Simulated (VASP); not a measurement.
# SiO2 (I-42d) in VASP: settings compared

The runs below take SiO2 through single point, relaxation of cell and atoms, with PBE+D3(BJ), BLYP, PBE.

Program: VASP 6.6.1. These are calculated values, not measurements. Logs are shortened: lines on timing, memory, paths and dates and some standing lists are left out, and cuts for length are marked.

### 1 The cell of the first run

It takes space group I-42d (No. 122, tetragonal). Conventional cell: a = 4.900 Å, b = 4.900 Å, c = 7.336 Å, α = 90.00°, β = 90.00°, γ = 90.00°. Si (site symmetry -4) has 4 O at 1.63 Å within 2.2 Å. Within 2.2 Å of O (site symmetry 2) lie 2 Si at 1.63 Å.

### 2 Single point, PBE+D3(BJ)

The input, INCAR:

```
  PREC = Accurate
  ENCUT = 600
  EDIFF = 1E-6
  ISMEAR = -1
  SIGMA = 0.05
  LREAL = F
  LASPH = T
  NELM = 120
  ALGO = Normal
  ISIF = 2
  LWAVE = F
  LCHARG = F
  GGA = PE
  IVDW = 12
  NBANDS = 25
  GGA_COMPAT = F
```

The input, KPOINTS:

```
Automatic mesh
0
Gamma
  8 8 8
```

The input, POSCAR:

```
SiO2
1.0
   -2.4498008316      2.4498008316      3.6678377029
    2.4498008316     -2.4498008316      3.6678377029
    2.4498008316      2.4498008316     -3.6678377029
Si O
2 4
Direct
    0.7500000000      0.2500000000      0.5000000000
    0.0000000000      0.0000000000      0.0000000000
    0.8750000000      0.0128367903      0.6378367903
    0.7628367903      0.1250000000      0.1378367903
    0.9871632097      0.6250000000      0.8621632097
    0.3750000000      0.2371632097      0.3621632097
```

Potentials or basis: VASP PAW PBE potentials, release 64 (Si, O).

Run with:

```bash
$ cat potpaw_PBE.64/Si/POTCAR potpaw_PBE.64/O/POTCAR > POTCAR
$ mpirun -np 1 vasp_std > vasp.out
```

OUTCAR:

```text
PREC = Accurate
   ENCUT = 600
   EDIFF = 1E-6
   ISMEAR = -1
   LREAL = F
   LASPH = T
   NELM = 120
   ISIF = 2
   GGA = PE
   IVDW = 12
 IVDW          = 12

 ion  position               nearest neighbor table
   1  0.750  0.250  0.500-   3 1.63   4 1.63   5 1.63   6 1.63   2 3.06   2 3.06   2 3.06   2 3.06

   2  0.000  0.000  0.000-   3 1.63   4 1.63   6 1.63   5 1.63   1 3.06   1 3.06   1 3.06   1 3.06

   3  0.875  0.013  0.638-   1 1.63   2 1.63
   4  0.763  0.125  0.138-   1 1.63   2 1.63
   5  0.987  0.625  0.862-   1 1.63   2 1.63
   6  0.375  0.237  0.362-   2 1.63   1 1.63

  LATTYP: Found a body centered tetragonal cell.
 ALAT       =     4.8996016632
 C/A-ratio  =     1.4971983255

  Lattice vectors:

 A1 = (  -2.4498008316,   2.4498008316,   3.6678377029)
 A2 = (   2.4498008316,  -2.4498008316,   3.6678377029)
 A3 = (   2.4498008316,   2.4498008316,  -3.6678377029)

Analysis of symmetry for initial positions (statically):
=====================================================================
 Subroutine PRICEL returns:
 Original cell was already a primitive cell.

 Routine SETGRP: Setting up the symmetry group for a
 body centered tetragonal supercell.

 Subroutine GETGRP returns: Found  8 space group operations
 (whereof  4 operations were pure point group operations)
 out of a pool of 16 trial point group operations.

The static configuration has the point symmetry S_4 .
 The point group associated with its full space group is D_2d.

Analysis of symmetry for dynamics (positions and initial velocities):
=====================================================================
 Subroutine PRICEL returns:
 Original cell was already a primitive cell.

 Routine SETGRP: Setting up the symmetry group for a
 body centered tetragonal supercell.

 Subroutine GETGRP returns: Found  8 space group operations
 (whereof  4 operations were pure point group operations)
 out of a pool of 16 trial point group operations.

The dynamic configuration has the point symmetry S_4 .
 The point group associated with its full space group is D_2d.

 Subroutine INISYM returns: Found  8 space group operations
 (whereof  4 operations are pure point group operations),
 and found     1 'primitive' translations

----------------------------------------------------------------------------------------

                                     Primitive cell

  volume of cell :      88.0505

  direct lattice vectors                    reciprocal lattice vectors
    -2.449800832  2.449800832  3.667837703     0.000000000  0.204098224  0.136320099
     2.449800832 -2.449800832  3.667837703     0.204098224  0.000000000  0.136320099
     2.449800832  2.449800832 -3.667837703     0.204098224  0.204098224  0.000000000

  length of vectors
     5.045402030  5.045402030  5.045402030     0.245436865  0.245436865  0.288638477

  position of ions in fractional coordinates (direct lattice)
     0.750000000  0.250000000  0.500000000
     0.000000000  0.000000000  0.000000000
     0.875000000  0.012836790  0.637836790
     0.762836790  0.125000000  0.137836790
     0.987163210  0.625000000  0.862163210
     0.375000000  0.237163210  0.362163210

  ion indices of the primitive-cell ions
   primitive index   ion index
                 1           1
                 2           2
                 3           3
                 4           4
                 5           5
                 6           6

----------------------------------------------------------------------------------------

 KPOINTS: Automatic mesh

Automatic generation of k-mesh.
 Grid dimensions read from file:
 generate k-points for:    8    8    8

 Generating k-lattice:

  Cartesian coordinates                     Fractional coordinates (reciprocal lattice)
     0.000000000  0.025512278  0.017040012     0.125000000  0.000000000  0.000000000
     0.025512278  0.000000000  0.017040012     0.000000000  0.125000000  0.000000000
     0.025512278  0.025512278  0.000000000     0.000000000  0.000000000  0.125000000

  Length of vectors
     0.030679608  0.030679608  0.036079810

  Shift w.r.t. Gamma in fractional coordinates (k-lattice)
     0.000000000  0.000000000  0.000000000

 Subroutine IBZKPT returns following result:
 ===========================================

 Found     59 irreducible k-points:

 Following reciprocal coordinates:
            Coordinates               Weight
  0.000000  0.000000  0.000000      1.000000
  0.125000  0.000000  0.000000      8.000000
  0.250000  0.000000  0.000000      8.000000
  0.375000  0.000000  0.000000      8.000000
  0.500000  0.000000  0.000000      4.000000
  0.125000  0.125000  0.000000      8.000000
[... 16 lines left out ...]
  0.250000  0.125000  0.125000     16.000000
  0.375000  0.125000  0.125000      8.000000
 [... further k-points ...]
   k-points           NKPTS =     59   k-points in BZ     NKDIM =     59   number of bands    NBANDS=     25
   number of dos      NEDOS =    301   number of ions     NIONS =      6
   total plane-waves  NPLWV =  64000
   dimension x,y,z NGX =    40 NGY =   40 NGZ =   40
   dimension x,y,z NGXF=    80 NGYF=   80 NGZF=   80
   ions per type =               2   4
   NGX,Y,Z   is equivalent  to a cutoff of  13.18, 13.18, 13.18 a.u.
   NGXF,Y,Z  is equivalent  to a cutoff of  26.36, 26.36, 26.36 a.u.
 SYSTEM =  unknown system
   PREC   = accura    normal or accurate (medium, high low for compatibility)
   ISTART =      0    job   : 0-new  1-cont  2-samecut
   ICHARG =      2    charge: 1-file 2-atom 10-const
   ISPIN  =      1    spin polarized calculation?
   LNONCOLLINEAR =      F non collinear calculations
   LSORBIT =      F    spin-orbit coupling
   LASPH  =      T    aspherical Exc in radial PAW
   ENCUT  =  600.0 eV  44.10 Ry    6.64 a.u.  10.08 10.08 10.08*2*pi/ulx,y,z
   NELM   =    120;   NELMIN=  2; NELMDL= -5     # of ELM steps
   EDIFF  = 0.1E-05   stopping-criterion for ELM
   LREAL  =      F    real-space projection
   EDIFFG = 0.1E-04   stopping-criterion for IOM
   NSW    =      0    number of steps for IOM
   IBRION =     -1    ionic relax: 0-MD 1-quasi-New 2-CG
   NFREE  =      0    steps in history (QN), initial steepest desc. (CG)
   ISIF   =      2    stress and relaxation
   ISYM   =      2    0-nonsym 1-usesym 2-fastsym
   POTIM  = 0.5000    time-step for ionic-motion
   TEBEG  =    0.0;   TEEND  =   0.0 temperature during run
   PSTRESS=    0.0 pullay stress
   NELECT =      32.0000    total number of electrons
   NUPDOWN=      -1.0000    fix difference up-down
   EMIN   =  10.00;   EMAX   =-10.00  energy-range for DOS
   EFERMI =   0.00;   METHOD = LEGACY
   ISMEAR =    -1;   SIGMA  =   0.05  broadening in eV -4-tet -1-fermi 0-gaus
   EFERMI_NEDOS =   21; number of points for ismear=-14 and -15
   IALGO  =     38    algorithm
   IMIX   =      4    mixing-type and parameters
     AMIX     =   0.40;   BMIX     =  1.00
     AMIX_MAG =   1.60;   BMIX_MAG =  1.00
  volume/ion in A,a.u.               =      14.68        99.03
  Fermi-wavevector in a.u.,A,eV,Ry     =   1.168282  2.207732 18.570351  1.364882
  Thomas-Fermi vector in A             =   2.304771
   LORBIT       =      0    0 simple, 1 ext, 2 COOP (PROOUT), +10 PAW based schemes
   GGA     = PE    functional components
   LHFCALC =     F    Hartree Fock is set to
   AEXX    =    0.0000 exact exchange contribution
   IVDW    =    12    specifies the selected vdW correction
   LEPSILON=     F    determine dielectric tensor
   LRPA    =     F    only Hartree local field effects (RPA)
 non-spin polarized calculation
  energy-cutoff  :      600.00
  volume of cell :       88.05
 maximum number of plane-waves:      2968
   NGX = 21   NGY = 21   NGZ = 21

 number of electron      32.0000009 magnetization

 Free energy of the ion-electron system (eV)
  ---------------------------------------------------
  ext. energy  EPLUGINS =         0.00000000
  ---------------------------------------------------
  free energy    TOTEN  =       -47.47377773 eV

  energy without entropy =      -47.47377773  energy(sigma->0) =      -47.47377773

 E-fermi :   0.7003     XC(G=0):  -8.3199

 val. band max:       -0.3830600057   @ k =   0.0000   0.0000   0.0000
 cond. band min:       5.5416642958   @ k =   0.0000   0.0000   0.0000
 fundamental gap:      5.9247243015
 Fermi energy:         0.7002830243

 k-point     1 :       0.0000    0.0000    0.0000
  band No.  band energies     occupation
      1     -19.4422      2.00000
      2     -17.3963      2.00000
      3     -17.3963      2.00000
      4     -17.3220      2.00000
      5      -9.2925      2.00000
      6      -5.7223      2.00000
[... 17 lines left out ...]
     24      12.9401      0.00000
     25      13.4919      0.00000

 k-point     2 :       0.1250    0.0000    0.0000
  band No.  band energies     occupation
      1     -19.3947      2.00000
      2     -17.4609      2.00000
      3     -17.3995      2.00000
      4     -17.3403      2.00000
      5      -9.1764      2.00000
      6      -5.7560      2.00000
[... 17 lines left out ...]
     24      12.7677      0.00000
     25      13.2818      0.00000

 k-point     3 :       0.2500    0.0000    0.0000
  band No.  band energies     occupation
      1     -19.2631      2.00000
      2     -17.6611      2.00000
      3     -17.4065      2.00000
      4     -17.3557      2.00000
      5      -8.8733      2.00000
      6      -5.8956      2.00000
[... 552 lines left out ...]
 k-point    23 :       0.2500    0.1250    0.1250
  band No.  band energies     occupation
      1     -18.9693      2.00000
      2     -18.0526      2.00000
      3     -17.4195      2.00000
      4     -17.3768      2.00000
      5      -8.2657      2.00000
      6      -6.4992      2.00000
[... 17 lines left out ...]
     24      12.3164      0.00000
     25      13.0177      0.00000

 k-point    24 :       0.3750    0.1250    0.1250
  band No.  band energies     occupation
      1     -18.8665      2.00000
      2     -18.1761      2.00000
      3     -17.4209      2.00000
      4     -17.3828      2.00000
      5      -8.0775      2.00000
      6      -6.6497      2.00000
[... 17 lines left out ...]
     24      12.5348      0.00000
     25      13.3239      0.00000

 [... further k-points ...]

------------------------ aborting loop because EDIFF is reached ----------------------------------------

 Edisp (eV)   -0.70611

 E8    (eV) :    -0.2345

  FORCE on cell =-STRESS in cart. coord.  units (eV):
  Direction    XX          YY          ZZ          XY          YZ          ZX
  --------------------------------------------------------------------------------------
  -------------------------------------------------------------------------------------
  Total      -0.08325    -0.08325    -0.03513     0.00000     0.00000     0.00000
  in kB      -1.51490    -1.51490    -0.63931     0.00000     0.00000     0.00000
  external pressure =       -1.22 kB  Pullay stress =        0.00 kB

 VOLUME and BASIS-vectors are now :
 -----------------------------------------------------------------------------
  energy-cutoff  :      600.00
  volume of cell :       88.05
      direct lattice vectors                 reciprocal lattice vectors
    -2.449800832  2.449800832  3.667837703     0.000000000  0.204098224  0.136320099
     2.449800832 -2.449800832  3.667837703     0.204098224  0.000000000  0.136320099
     2.449800832  2.449800832 -3.667837703     0.204098224  0.204098224  0.000000000

 POSITION                                       TOTAL-FORCE (eV/Angst)
 -----------------------------------------------------------------------------------
      0.00000      2.44980      1.83392        -0.000000     -0.000000     -0.000000
      0.00000      0.00000      0.00000        -0.000000     -0.000000      0.000000
     -0.54956      3.67470      0.91696         0.004642     -0.000000     -0.000000
     -1.22490      1.90025      2.75088        -0.000000      0.004642     -0.000000
      1.22490      2.99936      2.75088        -0.000000     -0.004642     -0.000000
      0.54956      1.22490      0.91696        -0.004642     -0.000000     -0.000000
 -----------------------------------------------------------------------------------
    total drift:                                0.000001      0.000001      0.000001

  FREE ENERGIE OF THE ION-ELECTRON SYSTEM (eV)
  ---------------------------------------------------
  free  energy   TOTEN  =       -48.1798829922 eV

  energy  without entropy=      -48.1798829921  energy(sigma->0) =      -48.17988299
```

It took 3.1 min on 1 thread of Oxide Virtual Turin-like, shared host; peak memory 0.28 GiB.

What came out:

| Item | Value |
| --- | --- |
| Free energy | -48.1799 eV |
| Pressure | -0.1 GPa |
| Largest force | 0.005 eV/Å |
| Band gap on the k mesh | 5.92 eV |
| Dispersion energy per atom | -0.118 eV |

Forces in eV/Å, atoms in the order of the input:
```
Si   0.000  0.000  0.000
Si   0.000  0.000  0.000
O    0.005  0.000  0.000
O    0.000  0.005  0.000
O    0.000 -0.005  0.000
O   -0.005  0.000  0.000
```

Levels at points of the mesh, in eV from the valence-band top:
| k point | band 14 | band 15 | band 16 | band 17 | band 18 | band 19 |
| --- | --- | --- | --- | --- | --- | --- |
| (0.00, 0.00, 0.00) | -0.86 | 0.00 | 0.00 | 5.92 | 8.74 | 10.97 |
| (0.50, 0.00, 0.00) | -0.71 | -0.34 | -0.17 | 8.20 | 9.14 | 9.90 |
| (0.50, 0.50, 0.00) | -0.82 | -0.26 | -0.26 | 9.26 | 9.26 | 10.10 |
| (0.50, 0.50, 0.50) | -1.44 | -0.21 | -0.21 | 8.96 | 8.96 | 9.90 |

A k mesh can miss the band edges.

(Continued in part 2 of 2.)
